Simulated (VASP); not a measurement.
# N (Pm-3m) in VASP: single point with LDA

Aim: the single point of N with LDA.

Program: VASP 6.6.1. These are calculated values, not measurements. Logs are shortened: lines on timing, memory, paths and dates and some standing lists are left out, and cuts for length are marked.

### Step 1. The cell of the first run

Symmetry: Pm-3m, No. 221, cubic system. The conventional cell has a = 4.888 Å, b = 4.888 Å, c = 4.888 Å, α = 90.00°, β = 90.00°, γ = 90.00°.

### Step 2. Single point, LDA

INCAR reads:

```
SYSTEM = N
ALGO = Normal
EDIFF = 1E-6
ENCUT = 600
GGA_COMPAT = .False.
ISIF = 2
ISMEAR = -1
LASPH = .True.
LCHARG = .False.
LREAL = .False.
LWAVE = .False.
NBANDS = 8
NELM = 120
PREC = Accurate
SIGMA = 0.1
```

KPOINTS reads:

```
k-points
0
Gamma
  5 5 5
  0 0 0
```

POSCAR reads:

```
N
1.0
    4.8884000000      0.0000000000      0.0000000000
    0.0000000000      4.8884000000      0.0000000000
    0.0000000000      0.0000000000      4.8884000000
N
1
Direct
    0.5000000000      0.5000000000      0.5000000000
```

Potentials or basis: VASP PAW LDA potentials, release 64 (N).

Started as:

```console
cat potpaw_LDA.64/N/POTCAR > POTCAR
mpirun -np 1 vasp_std > vasp.out
```

OUTCAR:

```text
SYSTEM = N
   EDIFF = 1E-6
   ENCUT = 600
   ISIF = 2
   ISMEAR = -1
   LASPH = .True.
   LREAL = .False.
   NELM = 120
   PREC = Accurate

 ion  position               nearest neighbor table
   1  0.500  0.500  0.500-

  LATTYP: Found a simple cubic cell.
 ALAT       =     4.8884000000

  Lattice vectors:

 A1 = (   4.8884000000,   0.0000000000,   0.0000000000)
 A2 = (   0.0000000000,   4.8884000000,   0.0000000000)
 A3 = (   0.0000000000,   0.0000000000,   4.8884000000)

Analysis of symmetry for initial positions (statically):
=====================================================================
 Subroutine PRICEL returns:
 Original cell was already a primitive cell.

 Routine SETGRP: Setting up the symmetry group for a
 simple cubic supercell.

 Subroutine GETGRP returns: Found 48 space group operations
 (whereof 48 operations were pure point group operations)
 out of a pool of 48 trial point group operations.

The static configuration has the point symmetry O_h .

Analysis of symmetry for dynamics (positions and initial velocities):
=====================================================================
 Subroutine PRICEL returns:
 Original cell was already a primitive cell.

 Routine SETGRP: Setting up the symmetry group for a
 simple cubic supercell.

 Subroutine GETGRP returns: Found 48 space group operations
 (whereof 48 operations were pure point group operations)
 out of a pool of 48 trial point group operations.

The dynamic configuration has the point symmetry O_h .

 Subroutine INISYM returns: Found 48 space group operations
 (whereof 48 operations are pure point group operations),
 and found     1 'primitive' translations

----------------------------------------------------------------------------------------

                                     Primitive cell

  volume of cell :     116.8154

  direct lattice vectors                    reciprocal lattice vectors
     4.888400000  0.000000000  0.000000000     0.204565911  0.000000000  0.000000000
     0.000000000  4.888400000  0.000000000     0.000000000  0.204565911  0.000000000
     0.000000000  0.000000000  4.888400000     0.000000000  0.000000000  0.204565911

  length of vectors
     4.888400000  4.888400000  4.888400000     0.204565911  0.204565911  0.204565911

  position of ions in fractional coordinates (direct lattice)
     0.500000000  0.500000000  0.500000000

[... 60 lines left out ...]
   EDIFF  = 0.1E-05   stopping-criterion for ELM
   LREAL  =      F    real-space projection
   EDIFFG = 0.1E-04   stopping-criterion for IOM
   NSW    =      0    number of steps for IOM
   IBRION =     -1    ionic relax: 0-MD 1-quasi-New 2-CG
   NFREE  =      0    steps in history (QN), initial steepest desc. (CG)
   ISIF   =      2    stress and relaxation
   ISYM   =      2    0-nonsym 1-usesym 2-fastsym
   POTIM  = 0.5000    time-step for ionic-motion
   TEBEG  =    0.0;   TEEND  =   0.0 temperature during run
   PSTRESS=    0.0 pullay stress
   NELECT =       5.0000    total number of electrons
   NUPDOWN=      -1.0000    fix difference up-down
   EMIN   =  10.00;   EMAX   =-10.00  energy-range for DOS
   EFERMI =   0.00;   METHOD = LEGACY
   ISMEAR =    -1;   SIGMA  =   0.10  broadening in eV -4-tet -1-fermi 0-gaus
   EFERMI_NEDOS =   21; number of points for ismear=-14 and -15
   IALGO  =     38    algorithm
   IMIX   =      4    mixing-type and parameters
     AMIX     =   0.40;   BMIX     =  1.00
     AMIX_MAG =   1.60;   BMIX_MAG =  1.00
  volume/ion in A,a.u.               =     116.82       788.31
  Fermi-wavevector in a.u.,A,eV,Ry     =   0.572662  1.082174  4.461913  0.327941
  Thomas-Fermi vector in A             =   1.613626
   LORBIT       =      0    0 simple, 1 ext, 2 COOP (PROOUT), +10 PAW based schemes
   GGA     = CA    functional components
   LHFCALC =     F    Hartree Fock is set to
   AEXX    =    0.0000 exact exchange contribution
   IVDW    =     0    specifies the selected vdW correction
   LEPSILON=     F    determine dielectric tensor
   LRPA    =     F    only Hartree local field effects (RPA)
 non-spin polarized calculation
  energy-cutoff  :      600.00
  volume of cell :      116.82
 maximum number of plane-waves:      3906
 NGX is ok and might be reduce to    40
   NGX = 19   NGY = 19   NGZ = 19

 number of electron       5.0000001 magnetization

 Free energy of the ion-electron system (eV)
  ---------------------------------------------------
  ext. energy  EPLUGINS =         0.00000000
  ---------------------------------------------------
  free energy    TOTEN  =        -0.43432620 eV

  energy without entropy =       -0.03152227  energy(sigma->0) =       -0.23292424

 E-fermi :  -6.5355     XC(G=0):  -2.9342

 val. band max:       -6.5663074945   @ k =   0.4000   0.4000   0.4000
 cond. band min:      -6.5327234715   @ k =   0.2000   0.0000   0.0000
 fundamental gap:      0.0335840230
 Fermi energy:        -6.5354702733

 k-point     1 :       0.0000    0.0000    0.0000
  band No.  band energies     occupation
      1     -17.7171      2.00000
      2      -6.4872      0.76345
      3      -6.4872      0.76345
      4      -6.4872      0.76345
      5      -0.6017      0.00000
      6       4.5211      0.00000
      7       4.5211      0.00000
      8       5.6644      0.00000
[... 89 lines left out ...]
 k-point    10 :       0.4000    0.4000    0.4000
  band No.  band energies     occupation
      1     -17.6997      2.00000
      2      -6.5692      1.16716
      3      -6.5663      1.15298
      4      -6.5663      1.15298
      5       2.3842      0.00000
      6       3.3546      0.00000
      7       3.3546      0.00000
      8       3.9892      0.00000

------------------------ aborting loop because EDIFF is reached ----------------------------------------

  FORCE on cell =-STRESS in cart. coord.  units (eV):
  Direction    XX          YY          ZZ          XY          YZ          ZX
  --------------------------------------------------------------------------------------
  -------------------------------------------------------------------------------------
  Total       -0.0960534     -0.0960534     -0.0960534     -0.0000000     -0.0000000     -0.0000000
  in kB       -1.3174166     -1.3174166     -1.3174166     -0.0000000     -0.0000000     -0.0000000
  external PRESSURE =      -1.3174166 kB  Pullay stress =       0.0000000 kB

 VOLUME and BASIS-vectors are now :
 -----------------------------------------------------------------------------
  energy-cutoff  :      600.00
  volume of cell :      116.82
      direct lattice vectors                 reciprocal lattice vectors
     4.888400000  0.000000000  0.000000000     0.204565911  0.000000000  0.000000000
     0.000000000  4.888400000  0.000000000     0.000000000  0.204565911  0.000000000
     0.000000000  0.000000000  4.888400000     0.000000000  0.000000000  0.204565911

 POSITION                                       TOTAL-FORCE (eV/Angst)
 -----------------------------------------------------------------------------------
      2.44420      2.44420      2.44420         0.000000      0.000000      0.000000
 -----------------------------------------------------------------------------------
    total drift:                                0.000000      0.000000     -0.000000

  FREE ENERGIE OF THE ION-ELECTRON SYSTEM (eV)
  ---------------------------------------------------
  free  energy   TOTEN  =        -0.4343261994 eV

  energy  without entropy=       -0.0315222739  energy(sigma->0) =       -0.23292424
```

OSZICAR:

```text
N       E                     dE             d eps       ncg     rms          rms(c)
DAV:   1     0.256896498619E+02    0.25690E+02   -0.15031E+03   160   0.387E+02
DAV:   2     0.176910505343E+00   -0.25513E+02   -0.25276E+02   304   0.697E+01
DAV:   3    -0.427777430358E+00   -0.60469E+00   -0.53845E+00   160   0.166E+01
DAV:   4    -0.434386090468E+00   -0.66087E-02   -0.65050E-02   208   0.175E+00
DAV:   5    -0.434424724188E+00   -0.38634E-04   -0.38631E-04   184   0.127E-01    0.778E-02
DAV:   6    -0.434283516401E+00    0.14121E-03   -0.48444E-04   192   0.109E-01    0.323E-02
DAV:   7    -0.434295431146E+00   -0.11915E-04   -0.81962E-05   176   0.438E-02    0.158E-02
DAV:   8    -0.434319161993E+00   -0.23731E-04   -0.76859E-06   168   0.152E-02    0.277E-03
DAV:   9    -0.434325418078E+00   -0.62561E-05   -0.13029E-06   168   0.390E-03    0.333E-04
DAV:  10    -0.434326199413E+00   -0.78134E-06   -0.13960E-07   192   0.127E-03
   1 F= -.43432620E+00 E0= -.23292424E+00  d E =-.402804E+00
```

Run time: 7.3 s. Hardware: 1 thread of Intel Xeon Platinum 8259CL at 2.50GHz (Skylake/Cascade Lake), shared host; peak memory 0.17 GiB.

Results:

| Item | Value |
| --- | --- |
| Free energy | -0.4343 eV |
| Pressure | -0.1 GPa |
| Band gap on the k mesh | zero (an odd number of electrons rules out a gap without spin polarisation) |

Levels at points of the mesh, in eV from the Fermi level:
| k point | band 1 | band 2 | band 3 | band 4 | band 5 |
| --- | --- | --- | --- | --- | --- |
| (0.00, 0.00, 0.00) | -11.18 | 0.05 | 0.05 | 0.05 | 5.93 |

Caveat: the nearest neighbours stand farther apart than a usual bond; an odd number of electrons without spin polarisation forces a metal; a magnetic or distorted state may lie lower.

The gap in the log of VASP goes by the Fermi energy; the results here count the filled bands.